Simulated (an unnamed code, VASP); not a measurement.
Two plane-wave programs on TiC

```
Ti C
1.0
     0.00000    2.15930    2.15930
     2.15930    0.00000    2.15930
     2.15930    2.15930    0.00000
Ti C
1 1
Direct
  0.00000 0.00000 0.00000
  0.50000 0.50000 0.50000
```

Alike in both runs: functional PBE; k mesh 11 × 11 × 11; occupations fermi-dirac, width 0.02 eV; no spin polarisation.

The unnamed code relaxed the structure, and its values are those at the end. VASP's run is a single point on that final structure, the one shown.

|  | VASP | unnamed code |
| --- | --- | --- |
| version | VASP 6.6.1 | unnamed code |
| potentials or method | VASP PAW PBE potentials, release 64 (Ti_sv, C) | plane-wave PAW, scalar-relativistic |
| plane-wave cutoff (eV) | 600 | 420 |
| valence electrons in the cell | 16 | 16 |

```csv
,VASP,unnamed code,unnamed code less VASP
pressure (GPa),2.7,2.6,-0.12
```

The functional is the same, so the differences come from potentials, cutoffs and numerics. The unnamed code's warnings: stress scf threshold loose.

How long it took:

|  | unnamed code | VASP |
| --- | --- | --- |
| wall time | 1 s | not given |
| run on | 1 thread | 1 core |
| processor | AMD EPYC 9R14 (Zen 4) | Intel Xeon 8259CL |
| launch command | `dft run input.yaml --threads 1 --pin off --max-ram 3072MiB --backend cpu --events-out ev --progress --plain --runs-dir out` | `mpirun -np 1 vasp_std > vasp.out` |

Each time is that of a single run on a shared host, so it is rough. The unnamed code's time covers its whole relaxation. The unnamed code was a development build.
